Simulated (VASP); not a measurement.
# CoSn2 (I4/mcm) in VASP: a series of runs

CoSn2 is run at these levels: PBEsol; tasks: relaxation of cell and atoms, single point.

Program: VASP 6.6.1. These are calculated values, not measurements. Logs are shortened: lines on timing, memory, paths and dates and some standing lists are left out, and cuts for length are marked.

**1. The cell of the first run**

Symmetry: I4/mcm, No. 140, tetragonal system. The conventional cell has a = 6.365 Å, b = 6.365 Å, c = 5.457 Å, α = 90.00°, β = 90.00°, γ = 90.00°. Co (site symmetry 422) has 2 Co at 2.73 Å and 8 Sn at 2.76 Å within 3.6 Å. Sn (site symmetry m2m) has 4 Co at 2.76 Å and 11 Sn at 2.84 to 3.39 Å within 3.6 Å.

**2. Relaxation of cell and atoms, PBEsol**

The input, INCAR:

```
SYSTEM = CoSn2
PREC = Accurate ; ENCUT = 600
EDIFF = 1E-6 ; ISMEAR = 0
SIGMA = 0.1 ; LREAL = .FALSE.
LASPH = .TRUE. ; NELM = 100
ALGO = Fast ; ISIF = 3
LWAVE = .FALSE. ; LCHARG = .FALSE.
GGA = PS ; IBRION = 2
NSW = 100 ; EDIFFG = -0.005
```

The input, KPOINTS:

```
Automatic mesh
0
G
  8 8 8
  0 0 0
```

The input, POSCAR:

```
CoSn2
1.0
   -3.1825000000      3.1825000000      2.7285000000
    3.1825000000     -3.1825000000      2.7285000000
    3.1825000000      3.1825000000     -2.7285000000
Co Sn
2 4
Direct
    0.2500000000      0.2500000000      0.0000000000
    0.7500000000      0.7500000000      0.0000000000
    0.6580000000      0.1580000000      0.8160000000
    0.1580000000      0.3420000000      0.5000000000
    0.3420000000      0.8420000000      0.1840000000
    0.8420000000      0.6580000000      0.5000000000
```

Potentials or basis: VASP PAW PBE potentials, release 64 (Co, Sn_d).

The run is started by

```sh
cat potpaw_PBE.64/Co/POTCAR potpaw_PBE.64/Sn_d/POTCAR > POTCAR
mpirun -np 1 vasp_std > vasp.out
```

OUTCAR:

```text
SYSTEM = CoSn2
   PREC = Accurate
   ENCUT = 600
   EDIFF = 1E-6
   ISMEAR = 0
   LREAL = .FALSE.
   LASPH = .TRUE.
   NELM = 100
   ISIF = 3
   GGA = PS
   IBRION = 2
   NSW = 100
   EDIFFG = -0.005

 ion  position               nearest neighbor table
   1  0.250  0.250  0.000-   2 2.73   2 2.73   6 2.76   3 2.76   4 2.76   5 2.76   4 2.76   6 2.76
                             3 2.76   5 2.76
   2  0.750  0.750  0.000-   1 2.73   1 2.73   5 2.76   3 2.76   5 2.76   6 2.76   6 2.76   3 2.76
                             4 2.76   4 2.76
   3  0.658  0.158  0.816-   1 2.76   2 2.76   1 2.76   2 2.76   5 2.84   5 3.19   5 3.19   6 3.39
                             4 3.39   4 3.39   6 3.39   6 3.39   4 3.39   4 3.39   6 3.39
   4  0.158  0.342  0.500-   2 2.76   1 2.76   1 2.76   2 2.76   6 2.84   6 3.19   6 3.19   5 3.39
                             3 3.39   3 3.39   5 3.39   5 3.39   5 3.39   3 3.39   3 3.39
   5  0.342  0.842  0.184-   1 2.76   2 2.76   1 2.76   2 2.76   3 2.84   3 3.19   3 3.19   6 3.39
                             4 3.39   6 3.39   4 3.39   4 3.39   6 3.39   6 3.39   4 3.39
   6  0.842  0.658  0.500-   1 2.76   2 2.76   2 2.76   1 2.76   4 2.84   4 3.19   4 3.19   5 3.39
                             3 3.39   3 3.39   5 3.39   5 3.39   5 3.39   3 3.39   3 3.39

  LATTYP: Found a body centered tetragonal cell.
 ALAT       =     6.3650000000
 C/A-ratio  =     0.8573448547

  Lattice vectors:

 A1 = (  -3.1825000000,   3.1825000000,   2.7285000000)
 A2 = (   3.1825000000,  -3.1825000000,   2.7285000000)
 A3 = (   3.1825000000,   3.1825000000,  -2.7285000000)

Analysis of symmetry for initial positions (statically):
=====================================================================
 Subroutine PRICEL returns:
 Original cell was already a primitive cell.

 Routine SETGRP: Setting up the symmetry group for a
 body centered tetragonal supercell.

 Subroutine GETGRP returns: Found 16 space group operations
 (whereof  8 operations were pure point group operations)
 out of a pool of 16 trial point group operations.

The static configuration has the point symmetry C_4h.
 The point group associated with its full space group is D_4h.

Analysis of symmetry for dynamics (positions and initial velocities):
=====================================================================
 Subroutine PRICEL returns:
 Original cell was already a primitive cell.

 Routine SETGRP: Setting up the symmetry group for a
 body centered tetragonal supercell.

 Subroutine GETGRP returns: Found 16 space group operations
 (whereof  8 operations were pure point group operations)
 out of a pool of 16 trial point group operations.

The dynamic configuration has the point symmetry C_4h.
 The point group associated with its full space group is D_4h.

 Subroutine INISYM returns: Found 16 space group operations
 (whereof  8 operations are pure point group operations),
 and found     1 'primitive' translations

----------------------------------------------------------------------------------------

                                     Primitive cell

  volume of cell :     110.5403

  direct lattice vectors                    reciprocal lattice vectors
    -3.182500000  3.182500000  2.728500000     0.000000000  0.157109191  0.183250870
     3.182500000 -3.182500000  2.728500000     0.157109191  0.000000000  0.183250870
     3.182500000  3.182500000 -2.728500000     0.157109191  0.157109191  0.000000000

  length of vectors
     5.263204798  5.263204798  5.263204798     0.241379741  0.241379741  0.222185949

  position of ions in fractional coordinates (direct lattice)
     0.250000000  0.250000000  0.000000000
     0.750000000  0.750000000  0.000000000
     0.658000000  0.158000000  0.816000000
     0.158000000  0.342000000  0.500000000
     0.342000000  0.842000000  0.184000000
     0.842000000  0.658000000  0.500000000

  ion indices of the primitive-cell ions
   primitive index   ion index
                 1           1
                 2           2
                 3           3
                 4           4
                 5           5
                 6           6

----------------------------------------------------------------------------------------

 KPOINTS: Automatic mesh

Automatic generation of k-mesh.
 Grid dimensions read from file:
 generate k-points for:    8    8    8

 Generating k-lattice:

  Cartesian coordinates                     Fractional coordinates (reciprocal lattice)
     0.000000000  0.019638649  0.022906359     0.125000000  0.000000000 -0.000000000
     0.019638649  0.000000000  0.022906359     0.000000000  0.125000000 -0.000000000
     0.019638649  0.019638649  0.000000000     0.000000000  0.000000000  0.125000000

  Length of vectors
     0.030172468  0.030172468  0.027773244

  Shift w.r.t. Gamma in fractional coordinates (k-lattice)
     0.000000000  0.000000000  0.000000000

 Subroutine IBZKPT returns following result:
 ===========================================

 Found     59 irreducible k-points:

 Following reciprocal coordinates:
            Coordinates               Weight
  0.000000  0.000000  0.000000      1.000000
  0.125000  0.000000  0.000000      8.000000
  0.250000  0.000000  0.000000      8.000000
  0.375000 -0.000000  0.000000      8.000000
  0.500000  0.000000  0.000000      4.000000
  0.125000  0.125000  0.000000      8.000000
[... 16 lines left out ...]
  0.250000  0.125000  0.125000     16.000000
  0.375000  0.125000  0.125000      8.000000
 [... further k-points ...]
   k-points           NKPTS =     59   k-points in BZ     NKDIM =     59   number of bands    NBANDS=     44
   number of dos      NEDOS =    301   number of ions     NIONS =      6
   total plane-waves  NPLWV =  74088
   dimension x,y,z NGX =    42 NGY =   42 NGZ =   42
   dimension x,y,z NGXF=    84 NGYF=   84 NGZF=   84
   ions per type =               2   4
   NGX,Y,Z   is equivalent  to a cutoff of  13.27, 13.27, 13.27 a.u.
   NGXF,Y,Z  is equivalent  to a cutoff of  26.53, 26.53, 26.53 a.u.
 SYSTEM =  CoSn2
   PREC   = accura    normal or accurate (medium, high low for compatibility)
   ISTART =      0    job   : 0-new  1-cont  2-samecut
   ICHARG =      2    charge: 1-file 2-atom 10-const
   ISPIN  =      1    spin polarized calculation?
   LNONCOLLINEAR =      F non collinear calculations
   LSORBIT =      F    spin-orbit coupling
   LASPH  =      T    aspherical Exc in radial PAW
   ENCUT  =  600.0 eV  44.10 Ry    6.64 a.u.  10.51 10.51 10.51*2*pi/ulx,y,z
   NELM   =    100;   NELMIN=  2; NELMDL= -5     # of ELM steps
   EDIFF  = 0.1E-05   stopping-criterion for ELM
   LREAL  =      F    real-space projection
   EDIFFG = -.5E-02   stopping-criterion for IOM
   NSW    =    100    number of steps for IOM
   IBRION =      2    ionic relax: 0-MD 1-quasi-New 2-CG
   NFREE  =      1    steps in history (QN), initial steepest desc. (CG)
   ISIF   =      3    stress and relaxation
   ISYM   =      2    0-nonsym 1-usesym 2-fastsym
   POTIM  = 0.5000    time-step for ionic-motion
   TEBEG  =    0.0;   TEEND  =   0.0 temperature during run
   PSTRESS=    0.0 pullay stress
   NELECT =      74.0000    total number of electrons
   NUPDOWN=      -1.0000    fix difference up-down
   EMIN   =  10.00;   EMAX   =-10.00  energy-range for DOS
   EFERMI =   0.00;   METHOD = LEGACY
   ISMEAR =     0;   SIGMA  =   0.10  broadening in eV -4-tet -1-fermi 0-gaus
   EFERMI_NEDOS =   21; number of points for ismear=-14 and -15
   IALGO  =     68    algorithm
   IMIX   =      4    mixing-type and parameters
     AMIX     =   0.40;   BMIX     =  1.00
     AMIX_MAG =   1.60;   BMIX_MAG =  1.00
  volume/ion in A,a.u.               =      18.42       124.33
  Fermi-wavevector in a.u.,A,eV,Ry     =   1.432117  2.706309 27.904990  2.050959
  Thomas-Fermi vector in A             =   2.551779
   LORBIT       =      0    0 simple, 1 ext, 2 COOP (PROOUT), +10 PAW based schemes
   GGA     = PS    functional components
   LHFCALC =     F    Hartree Fock is set to
   AEXX    =    0.0000 exact exchange contribution
   IVDW    =     0    specifies the selected vdW correction
   LEPSILON=     F    determine dielectric tensor
   LRPA    =     F    only Hartree local field effects (RPA)
 conjugate gradient relaxation of ions
 non-spin polarized calculation
 RMM-DIIS sequential band-by-band and
 Gauss-broadening in eV      SIGMA  =   0.10
  energy-cutoff  :      600.00
  volume of cell :      110.54
 maximum number of plane-waves:      3707
   NGX = 21   NGY = 21   NGZ = 21

--------------------------------------- Ionic step        1  -------------------------------------------

 number of electron      74.0000008 magnetization

 Free energy of the ion-electron system (eV)
  ---------------------------------------------------
  ext. energy  EPLUGINS =         0.00000000
  ---------------------------------------------------
  free energy    TOTEN  =       -33.11594411 eV

  energy without entropy =      -33.09836376  energy(sigma->0) =      -33.10715394

------------------------ aborting loop because EDIFF is reached ----------------------------------------

  FORCE on cell =-STRESS in cart. coord.  units (eV):
  Direction    XX          YY          ZZ          XY          YZ          ZX
  --------------------------------------------------------------------------------------
  -------------------------------------------------------------------------------------
  Total       -2.6979176     -2.6979176     -3.1061787      0.0000000      0.0000000      0.0000000
  in kB      -39.1037567    -39.1037567    -45.0211146      0.0000000      0.0000000      0.0000000
  external PRESSURE =     -41.0762093 kB  Pullay stress =       0.0000000 kB
[... 101 lines left out ...]
  FREE ENERGIE OF THE ION-ELECTRON SYSTEM (eV)
  ---------------------------------------------------
  free  energy   TOTEN  =       -33.2525439783 eV

  energy  without entropy=      -33.2366303480  energy(sigma->0) =      -33.24458716

[... ionic steps 4 to 20 ...]

--------------------------------------- Ionic step       21  -------------------------------------------

 number of electron      74.0000005 magnetization

------------------------ aborting loop because EDIFF is reached ----------------------------------------
[... 75 lines left out ...]
--------------------------------------- Ionic step       23  -------------------------------------------

 number of electron      74.0000004 magnetization

 Free energy of the ion-electron system (eV)
  ---------------------------------------------------
  ext. energy  EPLUGINS =         0.00000000
  ---------------------------------------------------
  free energy    TOTEN  =       -33.30013777 eV

  energy without entropy =      -33.28414086  energy(sigma->0) =      -33.29213932

 E-fermi :  10.8758     XC(G=0): -12.1050

 val. band max:       10.8555975319   @ k =   0.2500   0.0000   0.0000
 cond. band min:      10.8856669529   @ k =  -0.2500  -0.2500   0.1250
 fundamental gap:      0.0300694210
 Fermi energy:        10.8757559347

 k-point     1 :       0.0000    0.0000    0.0000
  band No.  band energies     occupation
      1     -10.6287      2.00000
      2     -10.5982      2.00000
      3     -10.5749      2.00000
      4     -10.5721      2.00000
      5     -10.5718      2.00000
      6     -10.5718      2.00000
[... 1117 lines left out ...]
     43      14.9561      0.00000
     44      14.9561      0.00000

 [... further k-points ...]

------------------------ aborting loop because EDIFF is reached ----------------------------------------

  FORCE on cell =-STRESS in cart. coord.  units (eV):
  Direction    XX          YY          ZZ          XY          YZ          ZX
  --------------------------------------------------------------------------------------
  -------------------------------------------------------------------------------------
  Total        0.0110373      0.0110373      0.0100114      0.0000000      0.0000000      0.0000000
  in kB        0.1662028      0.1662028      0.1507558      0.0000000      0.0000000      0.0000000
  external PRESSURE =       0.1610538 kB  Pullay stress =       0.0000000 kB
[... 21 lines left out ...]
  FREE ENERGIE OF THE ION-ELECTRON SYSTEM (eV)
  ---------------------------------------------------
  free  energy   TOTEN  =       -33.3001377713 eV

  energy  without entropy=      -33.2841408588  energy(sigma->0) =      -33.29213932

 reached required accuracy - stopping structural energy minimisation
```

It took 61 min on 1 thread of Intel Xeon Platinum 8259CL at 2.50GHz (Skylake/Cascade Lake), shared host; peak memory 0.47 GiB.

What came out:

- Free energy: -33.3001 eV
- Relaxed volume: 17.73 Å³/atom
- Relaxed cell: a = 5.196 Å, b = 5.196 Å, c = 5.196 Å, α = 105.66°, β = 105.66°, γ = 117.40°
- Space group after relaxing (to 0.1 Å): I4/mcm (No. 140)
- Energy gained by relaxing: 30.7 meV/atom
- Ionic steps: 23
- Pressure after relaxing: 0.0 GPa
- Band gap on the k mesh: zero (bands 37 and 38 overlap by 1.65 eV)

Step by step:
```tsv
step	energy change (eV)	largest force (eV/Å)	pressure (GPa)	volume (Å³)
1	0.0000	0.8770	-4.11	110.54
2	-0.1238	0.3547	3.89	103.15
3	-0.1366	0.4870	1.86	104.80
4	-0.1811	0.0910	0.50	106.10
5	-0.1827	0.0211	-0.13	106.55
6	-0.1829	0.0053	0.00	106.46
7	-0.1841	0.0030	-0.08	106.49
8	-0.1842	0.0035	-0.08	106.50
9	-0.1842	0.0065	-0.06	106.49
10	-0.1842	0.0036	0.12	106.49
11	-0.1839	0.0044	-0.28	106.71
12	-0.1841	0.0069	-0.20	106.56
13	-0.1842	0.0069	-0.09	106.52
14	-0.1842	0.0072	-0.06	106.51
15	-0.1842	0.0066	-0.07	106.50
16	-0.1842	0.0057	-0.07	106.50
17	-0.1842	0.0061	0.06	106.50
18	-0.1842	0.0049	-0.12	106.50
19	-0.1842	0.0053	-0.02	106.50
20	-0.1842	0.0052	-0.07	106.50
21	-0.1842	0.0052	-0.06	106.50
22	-0.1842	0.0050	-0.07	106.50
23	-0.1842	0.0008	0.02	106.40
```

Final structure:
```yaml
crystal:
  lattice:
    - [-3.13922, 3.13922, 2.69916]
    - [3.13922, -3.13922, 2.69916]
    - [3.13922, 3.13922, -2.69916]
  atoms:
    - { symbol: Co, position: [0.25000, 0.25000, 0.00000] }
    - { symbol: Co, position: [0.75000, 0.75000, 0.00000] }
    - { symbol: Sn, position: [0.66637, 0.16637, 0.83274] }
    - { symbol: Sn, position: [0.16637, 0.33363, 0.50000] }
    - { symbol: Sn, position: [0.33363, 0.83363, 0.16726] }
    - { symbol: Sn, position: [0.83363, 0.66637, 0.50000] }
```

Caveat: the PAW data sets were made with another functional, which shifts forces and pressure a little; spin-orbit coupling is left out, which moves the levels of the heavy elements; the run has no spin polarisation. Spin polarisation is off, so any magnetic state and its effect on volume and gap are missing.

**3. Single point, PBEsol (uniaxial strain along c: +2.0 %)**

The input, INCAR:

```
SYSTEM = CoSn2
ALGO = Fast ; EDIFF = 1E-7
ENCUT = 520 ; GGA = PS
ISIF = 2 ; ISMEAR = 0
LASPH = .TRUE. ; LCHARG = .FALSE.
LREAL = .FALSE. ; LWAVE = .FALSE.
NBANDS = 86 ; NELM = 100
PREC = Accurate ; SIGMA = 0.1
```

The input, KPOINTS:

```
k-points
0
G
  6 6 8
  0 0 0
```

The input, POSCAR:

```
CoSn2
1.0
    6.2481722924      0.0000000000      0.0000000000
    0.0000000000      6.2481722924      0.0000000000
    0.0000000000      0.0000000000      5.5054669329
Co Sn
4 8
Direct
    0.0000000000      0.0000000000      0.2500000000
    0.0000000000      0.0000000000      0.7500000000
    0.5000000000      0.5000000000      0.7500000000
    0.5000000000      0.5000000000      0.2500000000
    0.1663276326      0.6663276326      0.0000000000
    0.3336723674      0.1663276326      0.0000000000
    0.3336723674      0.8336723674      0.5000000000
    0.1663276326      0.3336723674      0.5000000000
    0.6663276326      0.1663276326      0.5000000000
    0.8336723674      0.6663276326      0.5000000000
    0.8336723674      0.3336723674      0.0000000000
    0.6663276326      0.8336723674      0.0000000000
```

Potentials or basis: VASP PAW PBE potentials, release 64 (Co, Sn_d).

The run is started by

```sh
cat potpaw_PBE.64/Co/POTCAR potpaw_PBE.64/Sn_d/POTCAR > POTCAR
mpirun -np 1 vasp_std > vasp.out
```

Wall time 11 min (1 thread of Intel Xeon 6975P-C (Granite Rapids), shared host); peak memory 0.74 GiB.

Results (log left out):

```
Free energy            : -66.5572 eV
Pressure               : -1.0 GPa
Largest force          : 0.062 eV/Å
Band gap on the k mesh : zero (bands 74 and 75 overlap by 1.41 eV)
```

Forces in eV/Å, atoms in the order of the input:
```
Co   0.000  0.000  0.000
Co   0.000  0.000  0.000
Co   0.000  0.000  0.000
Co   0.000  0.000  0.000
Sn   0.044  0.044  0.000
Sn  -0.044  0.044  0.000
Sn  -0.044 -0.044  0.000
Sn   0.044 -0.044  0.000
Sn   0.044  0.044  0.000
Sn  -0.044  0.044  0.000
Sn  -0.044 -0.044  0.000
Sn   0.044 -0.044  0.000
```

Stress tensor (GPa, compression positive):
```
 0.04  0.00  0.00
 0.00  0.04  0.00
 0.00  0.00 -3.20
```

Levels at points of the mesh, in eV from the Fermi level:
```
           k point  band 70  band 71  band 72  band 73  band 74  band 75  band 76  band 77  band 78  band 79
(0.00, 0.00, 0.00)    -0.75    -0.75    -0.63    -0.63     0.15     0.23     0.49     0.49     0.49     0.72
(0.50, 0.00, 0.00)    -0.69    -0.68    -0.68    -0.23    -0.23    -0.07    -0.07     0.39     0.39     1.89
(0.50, 0.50, 0.00)    -1.07    -0.76    -0.76    -0.63    -0.63     0.67     0.67     0.96     0.96     1.52
(0.00, 0.00, 0.50)    -0.85    -0.71    -0.71    -0.29    -0.29    -0.29    -0.29     0.44     0.44     1.21
(0.50, 0.00, 0.50)    -0.70    -0.70    -0.70     0.25     0.25     0.25     0.25     1.82     1.82     1.82
(0.50, 0.50, 0.50)    -0.67    -0.67    -0.67     1.12     1.12     1.12     1.12     1.16     1.16     1.16
```

Caveat: the cell differs from its parent crystal (uniaxial strain along c: +2.0 %); the PAW data sets were made with another functional, which shifts forces and pressure a little; spin-orbit coupling is left out, which moves the levels of the heavy elements; the run has no spin polarisation. Spin polarisation is off, so any magnetic state and its effect on volume and gap are missing.

(Part 1 of 2 ends here.)

The gap in the log of VASP goes by the Fermi energy; the results here count the filled bands.